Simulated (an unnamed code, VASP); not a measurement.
## NbI in VASP and in the unnamed code

Contents of INCAR:

```
SYSTEM = NbI
PREC = Accurate
ENCUT = 500
EDIFF = 1E-7
ISMEAR = 1
SIGMA = 0.001
LREAL = .False.
LASPH = .True.
NELM = 120
ALGO = Normal
ISIF = 3
LWAVE = .False.
LCHARG = .False.
GGA = PE
IBRION = 2
NSW = 60
EDIFFG = -0.01
GGA_COMPAT = .False.
NELMIN = 4
```

Contents of KPOINTS:

```
regular mesh
0
Gamma
  8 8 8
  0 0 0
```

POSCAR

```
NbI
1.0
    0.0000000000      3.1029240000      3.1029240000
    3.1029240000      0.0000000000      3.1029240000
    3.1029240000      3.1029240000      0.0000000000
Nb I
1 1
Direct
    0.0000000000      0.0000000000      0.0000000000
    0.5000000000      0.5000000000      0.5000000000
```

Input for the unnamed code:

```yaml
crystal:
  lattice:
    - [0.0, 3.102924, 3.102924]
    - [3.102924, 0.0, 3.102924]
    - [3.102924, 3.102924, 0.0]
  atoms:
    - { symbol: Nb, position: [0.0, 0.0, 0.0] }
    - { symbol: I, position: [0.5, 0.5, 0.5] }
  symmetry: { tolerance: 0.0003 }
kpoints:
  mp_grid: { grid: [8, 8, 8], shift: [0, 0, 0] }
magnetization:
  spin_polarized: false
scf:
  occupations: { method: cold, width: 0.001 }
hamiltonian:
  pseudopotentials: { kind: paw }
  xc: pbe
basis:
  ecutwfc: 420
output:
  forces: true
  stress: true
  eigenvalues: true
relax:
  max_steps: 40
  cell: {}
```

Alike in both runs: task relaxation of cell and atoms; functional PBE; k mesh 8 × 8 × 8; no spin polarisation.

|  | VASP | unnamed code |
| --- | --- | --- |
| version | VASP 6.6.1 | unnamed code |
| potentials or method | VASP PAW PBE potentials, release 64 (Nb_sv, I) | PAW plane waves |
| plane-wave cutoff (eV) | 500 | 420 |
| occupations | methfessel-paxton of order 1, width 0.001 eV | cold, width 0.001 eV |
| valence electrons in the cell | 20 | 30 |

The unnamed code gave:

* gap on the k mesh at the Fermi level, each at its own relaxed structure (eV): none
* relaxed volume (Å³/atom): 23.87
* relaxed length of the cell vector where the two differ most in proportion (Å): 4.072

Q: Estimate VASP's values.

A: gap on the k mesh at the Fermi level, each at its own relaxed structure (eV): none; relaxed volume (Å³/atom): 23.77; relaxed length of the cell vector where the two differ most in proportion (Å): 4.066.

A gap of «none» marks a metal or a gap that the smearing closes. VASP's potentials hold 20 valence electrons a cell and the unnamed code's 30, so a difference there can come from the potentials and not from the codes.

Neither program's run includes spin-orbit coupling. Noted on VASP's run: the volume moved by over 15 %.
